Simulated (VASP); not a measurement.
Input of a VASP 6.6.1 run:

File INCAR:

```
SYSTEM = Si2Ni
  PREC = Accurate
  ENCUT = 520
  EDIFF = 1E-6
  ISMEAR = 0
  SIGMA = 0.05
  LREAL = .FALSE.
  LASPH = .TRUE.
  NELM = 150
  ALGO = Normal
  ISIF = 2
  LWAVE = .FALSE.
  LCHARG = .TRUE.
  ISPIN = 2
  MAGMOM = 0 0 0.05
  LORBIT = 11
  LMAXMIX = 4
  GGA = PE
  LELF = .TRUE.
  LVHAR = .TRUE.
  NBANDS = 20
```

File KPOINTS:

```
regular mesh
0
G
  12 12 12
  0 0 0
```

Contents of POSCAR:

```
Si2Ni
1.0
    0.0000000000      2.8095096128      2.8095096128
    2.8095096128      0.0000000000      2.8095096128
    2.8095096128      2.8095096128      0.0000000000
Si Ni
2 1
Direct
    0.2500000000      0.2500000000      0.2500000000
    0.7500000000      0.7500000000      0.7500000000
    0.0000000000      0.0000000000      0.0000000000
```

Potentials or basis: VASP PAW PBE potentials, release 64 (Si, Ni).

Run with:

```console
$ cat potpaw_PBE.64/Si/POTCAR potpaw_PBE.64/Ni/POTCAR > POTCAR
$ mpirun -np 1 vasp_std > vasp.out
```

Question: Predict the band gap on the k mesh.

Answer: Zero (filled and empty bands overlap).

Question: What does it give for the pressure?

Answer: -11.0 GPa.

Question: Estimate the net moment.

Answer: 0.00 μB per cell.

Caveat: the cell stands under tension.

The PBE single point behind this (3 atoms in its input) took 62 s of wall time on one MPI rank of Intel Xeon 6975P-C (Granite Rapids). The host was shared, so the time is rough.
